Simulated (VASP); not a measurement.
# MgO2 (C2/m) in VASP: further runs

The runs below take MgO2 through single point, with PBEsol.

Program: VASP 6.6.1. These are calculated values, not measurements. Logs are shortened: lines on timing, memory, paths and dates and some standing lists are left out, and cuts for length are marked.

### 1 The cell of the first run

It takes space group C2/m (No. 12, monoclinic). The conventional cell has a = 5.559 Å, b = 3.210 Å, c = 10.574 Å, α = 90.00°, β = 97.55°, γ = 90.00°. Mg (site symmetry m) has 6 O at 2.11 Å within 2.8 Å. Mg (site symmetry 2/m) has 6 O at 2.11 Å within 2.8 Å. O (site symmetry m) has 1 O at 1.49 Å within 2.0 Å. O (site symmetry m) has 1 O at 1.49 Å within 2.0 Å. O (site symmetry m) has 6 O at 2.04 to 2.73 Å and 3 Mg at 2.11 Å within 2.8 Å.

### 2 Single point, PBEsol (the part above a cut slid along it)

File INCAR:

```
SYSTEM = MgO2
ALGO = Normal ; EDIFF = 1E-6
ENCUT = 600 ; GGA = PS
GGA_COMPAT = .FALSE. ; ISIF = 2
ISMEAR = 0 ; LASPH = .TRUE.
LCHARG = .FALSE. ; LREAL = .FALSE.
LWAVE = .FALSE. ; NBANDS = 31
NELM = 120 ; PREC = Accurate
SIGMA = 0.05
```

File KPOINTS:

```
k-points
0
G
  10 10 3
  0 0 0
```

File POSCAR:

```
MgO2
1.0
   -1.6047610160     -2.7795276138      0.0000000000
    1.6047610160     -2.7795276138      0.0000000000
    0.0000000000     -4.1692914206     10.4819366247
Mg O
3 6
Direct
   -0.6249750000     -0.6249750000      0.8333000000
    0.2083583333      0.2083583333      0.1666333333
    0.2916916667      0.2916916667      0.4999666667
    0.8034355000      0.8034355000      0.2620860000
   -0.1132311667     -0.1132311667      0.5954193333
   -0.0298978333     -0.0298978333      0.9287526667
    0.6966145000      0.6966145000      0.4045140000
   -0.2200521667     -0.2200521667      0.7378473333
    0.6132811667      0.6132811667      0.0711806667
```

Potentials or basis: VASP PAW PBE potentials, release 64 (Mg, O).

On the command line:

```sh
$ cat potpaw_PBE.64/Mg/POTCAR potpaw_PBE.64/O/POTCAR > POTCAR
$ mpirun -np 1 vasp_std > vasp.out
```

OUTCAR:

```text
SYSTEM = MgO2
   EDIFF = 1E-6
   ENCUT = 600
   GGA = PS
   ISIF = 2
   ISMEAR = 0
   LASPH = .TRUE.
   LREAL = .FALSE.
   NELM = 120
   PREC = Accurate

 ion  position               nearest neighbor table
   1  0.375  0.375  0.833-   6 2.11   8 2.11   6 2.11   6 2.11   8 2.11   8 2.11   2 3.52
   2  0.208  0.208  0.167-   9 2.11   9 2.11   4 2.11   9 2.11   4 2.11   4 2.11   1 3.52
   3  0.292  0.292  0.500-   5 2.11   5 2.11   7 2.11   5 2.11   7 2.11   7 2.11
   4  0.803  0.803  0.262-   7 1.49   2 2.11   2 2.11   2 2.11
   5  0.887  0.887  0.595-   8 1.49   3 2.11   3 2.11   3 2.11
   6  0.970  0.970  0.929-   1 2.11   1 2.11   1 2.11
   7  0.697  0.697  0.405-   4 1.49   3 2.11   3 2.11   3 2.11
   8  0.780  0.780  0.738-   5 1.49   1 2.11   1 2.11   1 2.11
   9  0.613  0.613  0.071-   2 2.11   2 2.11   2 2.11

  LATTYP: Found a base centered monoclinic cell.
 ALAT       =     5.5590552276
 B/A-ratio  =     0.5773502692
 C/A-ratio  =     1.9020619160
 COS(beta)  =    -0.1314363102

  Lattice vectors:

 A1 = (  -1.6047610160,  -2.7795276138,   0.0000000000)
 A2 = (   1.6047610160,  -2.7795276138,   0.0000000000)
 A3 = (   0.0000000000,   1.3897638070,  10.4819366247)

Analysis of symmetry for initial positions (statically):
=====================================================================
 Subroutine PRICEL returns:
 Original cell was already a primitive cell.

 Routine SETGRP: Setting up the symmetry group for a
 base centered monoclinic supercell.

 Subroutine GETGRP returns: Found  4 space group operations
 (whereof  2 operations were pure point group operations)
 out of a pool of  4 trial point group operations.

The static configuration has the point symmetry C_1h.
 The point group associated with its full space group is C_2h.

Analysis of symmetry for dynamics (positions and initial velocities):
=====================================================================
 Subroutine PRICEL returns:
 Original cell was already a primitive cell.

 Routine SETGRP: Setting up the symmetry group for a
 base centered monoclinic supercell.

 Subroutine GETGRP returns: Found  4 space group operations
 (whereof  2 operations were pure point group operations)
 out of a pool of  4 trial point group operations.

The dynamic configuration has the point symmetry C_1h.
 The point group associated with its full space group is C_2h.

 Subroutine INISYM returns: Found  4 space group operations
 (whereof  2 operations are pure point group operations),
 and found     1 'primitive' translations

----------------------------------------------------------------------------------------

                                     Primitive cell

  volume of cell :      93.5089

  direct lattice vectors                    reciprocal lattice vectors
    -1.604761016 -2.779527614  0.000000000    -0.311572873 -0.179886682 -0.071551663
     1.604761016 -2.779527614  0.000000000     0.311572873 -0.179886682 -0.071551663
     0.000000000 -4.169291421 10.481936625     0.000000000  0.000000000  0.095402218

  length of vectors
     3.209522032  3.209522032 11.280690863     0.366819457  0.366819457  0.095402218

  position of ions in fractional coordinates (direct lattice)
     0.375025000  0.375025000  0.833300000
     0.208358333  0.208358333  0.166633333
     0.291691667  0.291691667  0.499966667
     0.803435500  0.803435500  0.262086000
     0.886768833  0.886768833  0.595419333
     0.970102167  0.970102167  0.928752667
     0.696614500  0.696614500  0.404514000
     0.779947833  0.779947833  0.737847333
     0.613281167  0.613281167  0.071180667

  ion indices of the primitive-cell ions
   primitive index   ion index
                 1           1
                 2           2
                 3           3
                 4           4
                 5           5
                 6           6
                 7           7
                 8           8
                 9           9

----------------------------------------------------------------------------------------

 KPOINTS: k-points

Automatic generation of k-mesh.
 Grid dimensions read from file:
 generate k-points for:   10   10    3

 Generating k-lattice:

  Cartesian coordinates                     Fractional coordinates (reciprocal lattice)
    -0.031157287 -0.017988668 -0.007155166     0.100000000  0.000000000  0.000000000
     0.031157287 -0.017988668 -0.007155166     0.000000000  0.100000000  0.000000000
     0.000000000  0.000000000  0.031800739     0.000000000  0.000000000  0.333333333

  Length of vectors
     0.036681946  0.036681946  0.031800739

  Shift w.r.t. Gamma in fractional coordinates (k-lattice)
     0.000000000  0.000000000  0.000000000

 Subroutine IBZKPT returns following result:
 ===========================================

 Found     86 irreducible k-points:

 Following reciprocal coordinates:
            Coordinates               Weight
  0.000000  0.000000  0.000000      1.000000
  0.100000  0.000000  0.000000      4.000000
  0.200000  0.000000  0.000000      4.000000
  0.300000  0.000000  0.000000      4.000000
  0.400000  0.000000  0.000000      4.000000
  0.500000  0.000000  0.000000      2.000000
[... 16 lines left out ...]
  0.300000  0.300000  0.000000      2.000000
  0.400000  0.300000  0.000000      4.000000
 [... further k-points ...]
   k-points           NKPTS =     86   k-points in BZ     NKDIM =     86   number of bands    NBANDS=     31
   number of dos      NEDOS =    301   number of ions     NIONS =      9
   total plane-waves  NPLWV =  70560
   dimension x,y,z NGX =    28 NGY =   28 NGZ =   90
   dimension x,y,z NGXF=    56 NGYF=   56 NGZF=  180
   ions per type =               3   6
   NGX,Y,Z   is equivalent  to a cutoff of  14.50, 14.50, 13.26 a.u.
   NGXF,Y,Z  is equivalent  to a cutoff of  29.01, 29.01, 26.53 a.u.
 SYSTEM =  MgO2
   PREC   = accura    normal or accurate (medium, high low for compatibility)
   ISTART =      0    job   : 0-new  1-cont  2-samecut
   ICHARG =      2    charge: 1-file 2-atom 10-const
   ISPIN  =      1    spin polarized calculation?
   LNONCOLLINEAR =      F non collinear calculations
   LSORBIT =      F    spin-orbit coupling
   LASPH  =      T    aspherical Exc in radial PAW
   ENCUT  =  600.0 eV  44.10 Ry    6.64 a.u.   6.41  6.41 22.53*2*pi/ulx,y,z
   NELM   =    120;   NELMIN=  2; NELMDL= -5     # of ELM steps
   EDIFF  = 0.1E-05   stopping-criterion for ELM
   LREAL  =      F    real-space projection
   EDIFFG = 0.1E-04   stopping-criterion for IOM
   NSW    =      0    number of steps for IOM
   IBRION =     -1    ionic relax: 0-MD 1-quasi-New 2-CG
   NFREE  =      0    steps in history (QN), initial steepest desc. (CG)
   ISIF   =      2    stress and relaxation
   ISYM   =      2    0-nonsym 1-usesym 2-fastsym
   POTIM  = 0.5000    time-step for ionic-motion
   TEBEG  =    0.0;   TEEND  =   0.0 temperature during run
   PSTRESS=    0.0 pullay stress
   NELECT =      42.0000    total number of electrons
   NUPDOWN=      -1.0000    fix difference up-down
   EMIN   =  10.00;   EMAX   =-10.00  energy-range for DOS
   EFERMI =   0.00;   METHOD = LEGACY
   ISMEAR =     0;   SIGMA  =   0.05  broadening in eV -4-tet -1-fermi 0-gaus
   EFERMI_NEDOS =   21; number of points for ismear=-14 and -15
   IALGO  =     38    algorithm
   IMIX   =      4    mixing-type and parameters
     AMIX     =   0.40;   BMIX     =  1.00
     AMIX_MAG =   1.60;   BMIX_MAG =  1.00
  volume/ion in A,a.u.               =      10.39        70.11
  Fermi-wavevector in a.u.,A,eV,Ry     =   1.253739  2.369222 21.386457  1.571860
  Thomas-Fermi vector in A             =   2.387577
   LORBIT       =      0    0 simple, 1 ext, 2 COOP (PROOUT), +10 PAW based schemes
   GGA     = PS    functional components
   LHFCALC =     F    Hartree Fock is set to
   AEXX    =    0.0000 exact exchange contribution
   IVDW    =     0    specifies the selected vdW correction
   LEPSILON=     F    determine dielectric tensor
   LRPA    =     F    only Hartree local field effects (RPA)
 non-spin polarized calculation
 Gauss-broadening in eV      SIGMA  =   0.05
  energy-cutoff  :      600.00
  volume of cell :       93.51
 maximum number of plane-waves:      3151
 NGX is ok and might be reduce to    28
   NGX = 13   NGY = 13   NGZ = 45

 number of electron      42.0000001 magnetization

 Free energy of the ion-electron system (eV)
  ---------------------------------------------------
  ext. energy  EPLUGINS =         0.00000000
  ---------------------------------------------------
  free energy    TOTEN  =       -49.46984002 eV

  energy without entropy =      -49.46934858  energy(sigma->0) =      -49.46959430

 E-fermi :   2.3121     XC(G=0): -10.5296

 val. band max:        2.2720976379   @ k =  -0.4000   0.4000   0.3333
 cond. band min:       2.3398250987   @ k =   0.1000   0.1000   0.0000
 fundamental gap:      0.0677274608
 Fermi energy:         2.3121321886

 k-point     1 :       0.0000    0.0000    0.0000
  band No.  band energies     occupation
      1     -19.0806      2.00000
      2     -18.8239      2.00000
      3     -15.3273      2.00000
      4     -13.5429      2.00000
      5     -13.5248      2.00000
      6     -12.4340      2.00000
[... 23 lines left out ...]
     30      13.6638      0.00000
     31      16.2770      0.00000

 k-point     2 :       0.1000    0.0000    0.0000
  band No.  band energies     occupation
      1     -19.0442      2.00000
      2     -18.8002      2.00000
      3     -15.2634      2.00000
      4     -13.6057      2.00000
      5     -13.3802      2.00000
      6     -12.4614      2.00000
[... 23 lines left out ...]
     30      13.8502      0.00000
     31      15.2814      0.00000

 k-point     3 :       0.2000    0.0000    0.0000
  band No.  band energies     occupation
      1     -18.9464      2.00000
      2     -18.7381      2.00000
      3     -15.0895      2.00000
      4     -13.5725      2.00000
      5     -13.1959      2.00000
      6     -12.5369      2.00000
[... 703 lines left out ...]
     30      13.1506      0.00000
     31      13.8402      0.00000

 k-point    24 :       0.4000    0.3000    0.0000
  band No.  band energies     occupation
      1     -18.7434      2.00000
      2     -18.6249      2.00000
      3     -14.5659      2.00000
      4     -13.4743      2.00000
      5     -13.0564      2.00000
      6     -12.6939      2.00000
[... 23 lines left out ...]
     30      13.3960      0.00000
     31      13.9069      0.00000

 [... further k-points ...]
[... 5 lines left out ...]
  --------------------------------------------------------------------------------------
  -------------------------------------------------------------------------------------
  Total       -2.5126550     -3.0113756     -5.1883153      0.0000000     -3.7767130      0.0000000
  in kB      -43.0517260    -51.5967827    -88.8963772      0.0000000    -64.7100420      0.0000000
  external PRESSURE =     -61.1816286 kB  Pullay stress =       0.0000000 kB

 VOLUME and BASIS-vectors are now :
 -----------------------------------------------------------------------------
  energy-cutoff  :      600.00
  volume of cell :       93.51
      direct lattice vectors                 reciprocal lattice vectors
    -1.604761016 -2.779527614  0.000000000    -0.311572873 -0.179886682 -0.071551663
     1.604761016 -2.779527614  0.000000000     0.311572873 -0.179886682 -0.071551663
     0.000000000 -4.169291421 10.481936625     0.000000000  0.000000000  0.095402218

 POSITION                                       TOTAL-FORCE (eV/Angst)
 -----------------------------------------------------------------------------------
      0.00000     -5.55906      8.73460         0.000000     -0.344570      0.998588
      0.00000     -1.85302      1.74664         0.000000      0.344570     -0.998588
      0.00000     -3.70604      5.24062         0.000000     -0.000000     -0.000000
      0.00000     -5.55906      2.74717         0.000000     -0.033674      0.549029
      0.00000     -7.41207      6.24115         0.000000      0.068824      0.202606
      0.00000     -9.26509      9.73513         0.000000      2.693315     -0.142680
      0.00000     -5.55906      4.24009         0.000000     -0.068824     -0.202606
      0.00000     -7.41207      7.73407         0.000000      0.033674     -0.549029
      0.00000     -3.70604      0.74611         0.000000     -2.693315      0.142680
 -----------------------------------------------------------------------------------
    total drift:                                0.000000      0.000013     -0.000001

  FREE ENERGIE OF THE ION-ELECTRON SYSTEM (eV)
  ---------------------------------------------------
  free  energy   TOTEN  =       -49.4698400212 eV

  energy  without entropy=      -49.4693485803  energy(sigma->0) =      -49.46959430
```

Wall time 7.1 min (1 thread of Oxide Virtual Turin-like, shared host); peak memory 0.36 GiB.

What came out:

| Item | Value |
| --- | --- |
| Free energy | -49.4698 eV |
| Pressure | -6.1 GPa |
| Largest force | 2.697 eV/Å |
| Band gap on the k mesh | 0.07 eV (least direct gap 0.12 eV) |

Forces on the atoms (eV/Å):
```
Mg   0.000 -0.345  0.999
Mg   0.000  0.345 -0.999
Mg   0.000  0.000  0.000
O    0.000 -0.034  0.549
O    0.000  0.069  0.203
O    0.000  2.693 -0.143
O    0.000 -0.069 -0.203
O    0.000  0.034 -0.549
O    0.000 -2.693  0.143
```

Stress tensor (GPa, compression positive):
```
-4.31  0.00  0.00
 0.00 -5.16 -6.47
 0.00 -6.47 -8.89
```

Caveat: the cell differs from its parent crystal (the part above a cut slid along it); the cell stands under tension; the PAW data sets were made with another functional, which shifts forces and pressure a little. A k mesh can miss the band edges.

### 3 Single point, PBEsol (the part above a cut slid along it)

File INCAR:

```
ALGO = Normal ; EDIFF = 1E-6
ENCUT = 600 ; GGA = PS
GGA_COMPAT = False ; ISIF = 2
ISMEAR = 0 ; LASPH = True
LCHARG = True ; LELF = True
LREAL = False ; LVHAR = True
LWAVE = False ; NBANDS = 31
NELM = 120 ; PREC = Accurate
SIGMA = 0.05
```

File KPOINTS:

```
k-points
0
Gamma
  10 10 3
```

File POSCAR:

```
MgO2
1.0
   -1.6047610160     -2.7795276138      0.0000000000
    1.6047610160     -2.7795276138      0.0000000000
    0.0000000000     -5.0959859271     10.4819366247
Mg O
3 6
Direct
   -0.7638861100     -0.7638861100      0.8333000000
    0.1805805567      0.1805805567      0.1666333333
    0.2083472233      0.2083472233      0.4999666667
    0.7597457638      0.7597457638      0.2620860000
   -0.2124875695     -0.2124875695      0.5954193333
   -0.1847209029     -0.1847209029      0.9287526667
    0.6291820162      0.6291820162      0.4045140000
   -0.3430513171     -0.3430513171      0.7378473333
    0.6014153495      0.6014153495      0.0711806667
```

Potentials or basis: VASP PAW PBE potentials, release 64 (Mg, O).

On the command line:

```sh
$ cat potpaw_PBE.64/Mg/POTCAR potpaw_PBE.64/O/POTCAR > POTCAR
$ mpirun -np 1 vasp_std > vasp.out
```

Run time: 6.8 min. Hardware: 1 thread of Oxide Virtual Turin-like, shared host; peak memory 0.37 GiB.

The run converged. Its results:

| Quantity | Value |
| --- | --- |
| Free energy | -51.4564 eV |
| Pressure | -6.3 GPa |
| Largest force | 1.434 eV/Å |
| Band gap on the k mesh | 2.03 eV |

Forces in eV/Å, atoms in the order of the input:
```
Mg   0.000 -0.106  0.178
Mg   0.000  0.106 -0.178
Mg   0.000  0.000  0.000
O    0.000 -0.046  0.161
O    0.000  0.040  0.149
O    0.000  0.965  1.060
O    0.000 -0.040 -0.149
O    0.000  0.046 -0.161
O    0.000 -0.965 -1.060
```

Stress tensor (GPa, compression positive):
```
-5.46  0.00  0.00
 0.00 -3.76 -2.89
 0.00 -2.89 -9.83
```

Levels at points of the mesh, in eV from the valence-band top:
| k point | band 17 | band 18 | band 19 | band 20 | band 21 | band 22 | band 23 | band 24 | band 25 | band 26 |
| --- | --- | --- | --- | --- | --- | --- | --- | --- | --- | --- |
| (0.00, 0.00, 0.00) | -0.81 | -0.34 | -0.19 | -0.14 | -0.12 | 2.27 | 2.73 | 4.57 | 4.62 | 5.30 |
| (0.50, 0.00, 0.00) | -2.04 | -1.28 | -1.15 | -0.46 | -0.33 | 3.07 | 3.79 | 4.04 | 8.05 | 8.38 |
| (0.50, 0.50, 0.00) | -1.50 | -1.20 | -0.91 | -0.89 | -0.10 | 2.69 | 3.99 | 4.07 | 7.76 | 8.48 |

Caveat: the cell differs from its parent crystal (the part above a cut slid along it); the stress differs along the axes, from -10 to -4 GPa; the PAW data sets were made with another functional, which shifts forces and pressure a little. A k mesh can miss the band edges.
